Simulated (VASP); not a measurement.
# CdSe in VASP: single point with PBE

Aim: the single point of CdSe with PBE.

All numbers are computed with VASP 6.6.1; they aren't measurements. Logs are shortened: lines on timing, memory, paths and dates and some standing lists are left out, and cuts for length are marked.

### 1 The cell of the first run

The cell holds a slab with vacuum, 2 atoms: a = 4.413 Å, b = 4.413 Å, c = 24.600 Å, α = 90.00°, β = 90.00°, γ = 120.00°.

### 2 Single point, PBE

Input file INCAR:

```
PREC     = Accurate       # precision mode
ENCUT    = 400            # plane-wave cutoff, eV
EDIFF    = 1E-6           # SCF threshold, eV
ISMEAR   = -1             # smearing method
SIGMA    = 0.02           # smearing width, eV
LREAL    = False          # projectors in reciprocal space
LASPH    = True           # aspherical terms in the spheres
NELM     = 120            # most SCF steps
ALGO     = Normal         # electronic algorithm
ISIF     = 2              # what is computed and relaxed
LWAVE    = False          # write WAVECAR
LCHARG   = True           # write CHGCAR
LDIPOL   = True         
IDIPOL   = 3            
DIPOL    = 0.5 0.5 0.333
GGA      = PE             # functional
LELF     = True           # ELF
LVHAR    = True         
LVACPOTAV= True         
NBANDS   = 16             # bands
GGA_COMPAT= False        
NELMDL   = -8
```

Input file KPOINTS:

```
regular mesh
0
Gamma
  6 6 1
```

Input file POSCAR:

```
CdSe
1.0
    4.4131072558      0.0000000000      0.0000000000
   -2.2065536279      3.8218629931      0.0000000000
    0.0000000000      0.0000000000     24.6000000000
Cd Se
1 1
Direct
    0.3333333333      0.6666666667      0.3310588285
    0.6666666667      0.3333333333      0.3356078382
```

Potentials or basis: VASP PAW PBE potentials, release 64 (Cd, Se).

Started as:

```console
> cat potpaw_PBE.64/Cd/POTCAR potpaw_PBE.64/Se/POTCAR > POTCAR
> mpirun -np 1 vasp_std > vasp.out
```

OUTCAR:

```text
PREC = Accurate
   ENCUT = 400
   EDIFF = 1E-6
   ISMEAR = -1
   LREAL = False
   LASPH = True
   NELM = 120
   ISIF = 2
   GGA = PE
   NELMDL = -8

 ion  position               nearest neighbor table
   1  0.333  0.667  0.331-   2 2.55   2 2.55   2 2.55
   2  0.667  0.333  0.336-   1 2.55   1 2.55   1 2.55

  LATTYP: Found a hexagonal cell.
 ALAT       =     4.4131072558
 C/A-ratio  =     5.5743036763

  Lattice vectors:

 A1 = (   4.4131072558,   0.0000000000,   0.0000000000)
 A2 = (  -2.2065536279,   3.8218629931,   0.0000000000)
 A3 = (   0.0000000000,   0.0000000000,  24.6000000000)

Analysis of symmetry for initial positions (statically):
=====================================================================
 Subroutine PRICEL returns:
 Original cell was already a primitive cell.

 Routine SETGRP: Setting up the symmetry group for a
 hexagonal supercell.

 Subroutine GETGRP returns: Found  6 space group operations
 (whereof  6 operations were pure point group operations)
 out of a pool of 24 trial point group operations.

The static configuration has the point symmetry C_3v.

Analysis of symmetry for dynamics (positions and initial velocities):
=====================================================================
 Subroutine PRICEL returns:
 Original cell was already a primitive cell.

 Routine SETGRP: Setting up the symmetry group for a
 hexagonal supercell.

 Subroutine GETGRP returns: Found  6 space group operations
 (whereof  6 operations were pure point group operations)
 out of a pool of 24 trial point group operations.

The dynamic configuration has the point symmetry C_3v.

 Subroutine INISYM returns: Found  6 space group operations
 (whereof  6 operations are pure point group operations),
 and found     1 'primitive' translations

----------------------------------------------------------------------------------------

                                     Primitive cell

  volume of cell :     414.9108

  direct lattice vectors                    reciprocal lattice vectors
     4.413107256  0.000000000  0.000000000     0.226597710  0.130826249  0.000000000
    -2.206553628  3.821862993  0.000000000     0.000000000  0.261652498  0.000000000
     0.000000000  0.000000000 24.600000000     0.000000000  0.000000000  0.040650407

  length of vectors
     4.413107256  4.413107256 24.600000000     0.261652498  0.261652498  0.040650407

  position of ions in fractional coordinates (direct lattice)
     0.333333333  0.666666667  0.331058828
     0.666666667  0.333333333  0.335607838

  ion indices of the primitive-cell ions
   primitive index   ion index
                 1           1
                 2           2

----------------------------------------------------------------------------------------

 KPOINTS: regular mesh

Automatic generation of k-mesh.
 Grid dimensions read from file:
 generate k-points for:    6    6    1

 Generating k-lattice:

  Cartesian coordinates                     Fractional coordinates (reciprocal lattice)
     0.037766285  0.021804375  0.000000000     0.166666667  0.000000000  0.000000000
     0.000000000  0.043608750  0.000000000     0.000000000  0.166666667  0.000000000
     0.000000000  0.000000000  0.040650407     0.000000000  0.000000000  1.000000000

  Length of vectors
     0.043608750  0.043608750  0.040650407

  Shift w.r.t. Gamma in fractional coordinates (k-lattice)
     0.000000000  0.000000000  0.000000000

 Subroutine IBZKPT returns following result:
 ===========================================

 Found      7 irreducible k-points:

 Following reciprocal coordinates:
            Coordinates               Weight
  0.000000  0.000000  0.000000      1.000000
  0.166667  0.000000  0.000000      6.000000
  0.333333  0.000000  0.000000      6.000000
  0.500000  0.000000  0.000000      3.000000
  0.166667  0.166667  0.000000      6.000000
  0.333333  0.166667  0.000000     12.000000
  0.333333  0.333333  0.000000      2.000000
   k-points           NKPTS =      7   k-points in BZ     NKDIM =      7   number of bands    NBANDS=     16
   number of dos      NEDOS =    301   number of ions     NIONS =      2
   total plane-waves  NPLWV = 144000
   dimension x,y,z NGX =    30 NGY =   30 NGZ =  160
   dimension x,y,z NGXF=    60 NGYF=   60 NGZF=  320
   ions per type =               1   1
   NGX,Y,Z   is equivalent  to a cutoff of  11.30, 11.30, 10.81 a.u.
   NGXF,Y,Z  is equivalent  to a cutoff of  22.60, 22.60, 21.63 a.u.
 SYSTEM =  unknown system
   PREC   = accura    normal or accurate (medium, high low for compatibility)
   ISTART =      0    job   : 0-new  1-cont  2-samecut
   ICHARG =      2    charge: 1-file 2-atom 10-const
   ISPIN  =      1    spin polarized calculation?
   LNONCOLLINEAR =      F non collinear calculations
   LSORBIT =      F    spin-orbit coupling
   LASPH  =      T    aspherical Exc in radial PAW
   ENCUT  =  400.0 eV  29.40 Ry    5.42 a.u.   7.20  7.20 40.12*2*pi/ulx,y,z
   NELM   =    120;   NELMIN=  2; NELMDL= -8     # of ELM steps
   EDIFF  = 0.1E-05   stopping-criterion for ELM
   LREAL  =      F    real-space projection
   EDIFFG = 0.1E-04   stopping-criterion for IOM
   NSW    =      0    number of steps for IOM
   IBRION =     -1    ionic relax: 0-MD 1-quasi-New 2-CG
   NFREE  =      0    steps in history (QN), initial steepest desc. (CG)
   ISIF   =      2    stress and relaxation
   ISYM   =      2    0-nonsym 1-usesym 2-fastsym
   POTIM  = 0.5000    time-step for ionic-motion
   TEBEG  =    0.0;   TEEND  =   0.0 temperature during run
   PSTRESS=    0.0 pullay stress
   NELECT =      18.0000    total number of electrons
   NUPDOWN=      -1.0000    fix difference up-down
   EMIN   =  10.00;   EMAX   =-10.00  energy-range for DOS
   EFERMI =   0.00;   METHOD = LEGACY
   ISMEAR =    -1;   SIGMA  =   0.02  broadening in eV -4-tet -1-fermi 0-gaus
   EFERMI_NEDOS =   21; number of points for ismear=-14 and -15
   IALGO  =     38    algorithm
   IMIX   =      4    mixing-type and parameters
     AMIX     =   0.40;   BMIX     =  1.00
     AMIX_MAG =   1.60;   BMIX_MAG =  1.00
  volume/ion in A,a.u.               =     207.46      1399.98
  Fermi-wavevector in a.u.,A,eV,Ry     =   0.575238  1.087042  4.502148  0.330899
  Thomas-Fermi vector in A             =   1.617252
   LORBIT       =      0    0 simple, 1 ext, 2 COOP (PROOUT), +10 PAW based schemes
   GGA     = PE    functional components
   LHFCALC =     F    Hartree Fock is set to
   AEXX    =    0.0000 exact exchange contribution
   IVDW    =     0    specifies the selected vdW correction
   LEPSILON=     F    determine dielectric tensor
   LRPA    =     F    only Hartree local field effects (RPA)
 non-spin polarized calculation
  energy-cutoff  :      400.00
  volume of cell :      414.91
 maximum number of plane-waves:      7552
 NGX is ok and might be reduce to    30
   NGX = 15   NGY = 15   NGZ = 81

 dipolmoment           0.000000      0.000000     -0.000000 electrons x Angstroem

 number of electron      17.9999983 magnetization

 dipolmoment           0.000000      0.000000      0.022372 electrons x Angstroem

 Free energy of the ion-electron system (eV)
  ---------------------------------------------------
  ext. energy  EPLUGINS =         0.00000000
  ---------------------------------------------------
  free energy    TOTEN  =        -4.96269935 eV

  energy without entropy =       -4.96269935  energy(sigma->0) =       -4.96269935

 E-fermi :  -4.4385     XC(G=0):  -1.6673

 val. band max:       -4.8800543563   @ k =   0.0000   0.0000   0.0000
 cond. band min:      -3.7073115007   @ k =   0.0000   0.0000   0.0000
 fundamental gap:      1.1727428556
 Fermi energy:        -4.4385342400

 k-point     1 :       0.0000    0.0000    0.0000
  band No.  band energies     occupation
      1     -16.7605      2.00000
      2     -12.7113      2.00000
      3     -12.7113      2.00000
      4     -12.2709      2.00000
      5     -12.2709      2.00000
      6     -12.0816      2.00000
      7      -5.9768      2.00000
      8      -4.8801      2.00000
      9      -4.8801      2.00000
     10      -3.7073      0.00000
     11       0.1547      0.00000
     12       0.4738      0.00000
     13       0.9279      0.00000
     14       1.3095      0.00000
     15       1.6268      0.00000
     16       1.6268      0.00000

 k-point     2 :       0.1667    0.0000    0.0000
  band No.  band energies     occupation
      1     -16.6867      2.00000
      2     -12.6716      2.00000
      3     -12.6553      2.00000
      4     -12.2923      2.00000
      5     -12.2735      2.00000
      6     -12.0605      2.00000
      7      -6.3375      2.00000
      8      -5.7605      2.00000
      9      -5.2425      2.00000
     10      -2.4049      0.00000
     11       0.2352      0.00000
     12       0.6446      0.00000
     13       1.1778      0.00000
     14       1.3710      0.00000
     15       1.4769      0.00000
     16       2.1938      0.00000

 k-point     3 :       0.3333    0.0000    0.0000
  band No.  band energies     occupation
      1     -16.5365      2.00000
      2     -12.5450      2.00000
      3     -12.5367      2.00000
      4     -12.3331      2.00000
      5     -12.2786      2.00000
      6     -12.0063      2.00000
      7      -7.8730      2.00000
      8      -5.8607      2.00000
      9      -5.3033      2.00000
     10      -1.5942      0.00000
     11      -0.1647      0.00000
     12       1.1507      0.00000
     13       1.9251      0.00000
     14       2.0913      0.00000
     15       2.3598      0.00000
     16       2.7945      0.00000

 k-point     4 :       0.5000    0.0000    0.0000
  band No.  band energies     occupation
      1     -16.4605      2.00000
      2     -12.4738      2.00000
      3     -12.4530      2.00000
      4     -12.3519      2.00000
      5     -12.2808      2.00000
      6     -11.9609      2.00000
      7      -8.5269      2.00000
      8      -6.1359      2.00000
      9      -5.0220      2.00000
     10      -1.5308      0.00000
     11      -0.5488      0.00000
     12       2.2060      0.00000
     13       2.4700      0.00000
     14       2.8432      0.00000
     15       3.3663      0.00000
     16       3.4577      0.00000

 k-point     5 :       0.1667    0.1667    0.0000
  band No.  band energies     occupation
      1     -16.5744      2.00000
      2     -12.6140      2.00000
      3     -12.5411      2.00000
      4     -12.3206      2.00000
      5     -12.2799      2.00000
      6     -12.0173      2.00000
      7      -7.4276      2.00000
      8      -5.9504      2.00000
      9      -5.4293      2.00000
     10      -1.2934      0.00000
     11       0.0541      0.00000
     12       0.9232      0.00000
     13       1.4545      0.00000
     14       1.7560      0.00000
     15       1.8754      0.00000
     16       2.5840      0.00000

 k-point     6 :       0.3333    0.1667    0.0000
  band No.  band energies     occupation
      1     -16.4610      2.00000
      2     -12.5191      2.00000
      3     -12.4413      2.00000
      4     -12.3457      2.00000
      5     -12.2881      2.00000
      6     -11.9246      2.00000
      7      -8.3185      2.00000
      8      -6.6144      2.00000
      9      -5.0291      2.00000
     10      -0.7119      0.00000
     11      -0.3199      0.00000
     12       1.7355      0.00000
     13       2.4560      0.00000
     14       2.6805      0.00000
     15       2.9531      0.00000
     16       3.1259      0.00000

 k-point     7 :       0.3333    0.3333    0.0000
  band No.  band energies     occupation
      1     -16.4235      2.00000
      2     -12.4792      2.00000
      3     -12.4459      2.00000
      4     -12.3467      2.00000
      5     -12.2987      2.00000
      6     -11.8364      2.00000
      7      -8.3829      2.00000
      8      -7.2131      2.00000
      9      -4.8821      2.00000
     10      -0.5361      0.00000
     11       0.4777      0.00000
     12       2.0598      0.00000
     13       2.5667      0.00000
     14       2.8100      0.00000
     15       3.7475      0.00000
     16       3.8094      0.00000

------------------------ aborting loop because EDIFF is reached ----------------------------------------

 vacuum level on the upper side and lower side of the slab       (xc-potential included)        -0.046        -0.210

  FORCE on cell =-STRESS in cart. coord.  units (eV):
  Direction    XX          YY          ZZ          XY          YZ          ZX
  --------------------------------------------------------------------------------------
  -------------------------------------------------------------------------------------
  Total        0.5885682      0.5885682     -0.1342617     -0.0000000      0.0000000      0.0000000
  in kB        2.2727553      2.2727553     -0.5184515     -0.0000000      0.0000000      0.0000000
  external PRESSURE =       1.3423530 kB  Pullay stress =       0.0000000 kB

 VOLUME and BASIS-vectors are now :
 -----------------------------------------------------------------------------
  energy-cutoff  :      400.00
  volume of cell :      414.91
      direct lattice vectors                 reciprocal lattice vectors
     4.413107256  0.000000000  0.000000000     0.226597710  0.130826249  0.000000000
    -2.206553628  3.821862993  0.000000000     0.000000000  0.261652498  0.000000000
     0.000000000  0.000000000 24.600000000     0.000000000  0.000000000  0.040650407

 POSITION                                       TOTAL-FORCE (eV/Angst)
 -----------------------------------------------------------------------------------
     -0.00000      2.54791      8.14405         0.000000      0.000000     -0.038502
      2.20655      1.27395      8.25595        -0.000000      0.000000      0.038502
 -----------------------------------------------------------------------------------
    total drift:                               -0.000000      0.000000     -0.000586

  FREE ENERGIE OF THE ION-ELECTRON SYSTEM (eV)
  ---------------------------------------------------
  free  energy   TOTEN  =        -4.9626993519 eV

  energy  without entropy=       -4.9626993519  energy(sigma->0) =       -4.96269935

 vacuum level on the upper side and lower side of the slab         0.973         0.733
```

Run time: 2 min. Hardware: 1 thread of Intel Xeon 8481C, shared host; peak memory 0.38 GiB.

What came out:

```
Free energy                            : -4.9627 eV
Largest force                          : 0.039 eV/Å
Band gap on the k mesh                 : 1.17 eV
Ionisation potential of the upper face : 5.85 eV
```

Forces on the atoms (eV/Å):
```
Cd   0.000  0.000 -0.039
Se   0.000  0.000  0.039
```

Levels at points of the mesh, in eV from the valence-band top:
| k point | band 5 | band 6 | band 7 | band 8 | band 9 | band 10 | band 11 | band 12 | band 13 | band 14 |
| --- | --- | --- | --- | --- | --- | --- | --- | --- | --- | --- |
| (0.00, 0.00, 0.00) | -7.39 | -7.20 | -1.10 | 0.00 | 0.00 | 1.17 | 5.03 | 5.35 | 5.81 | 6.19 |
| (0.50, 0.00, 0.00) | -7.40 | -7.08 | -3.65 | -1.26 | -0.14 | 3.35 | 4.33 | 7.09 | 7.35 | 7.72 |
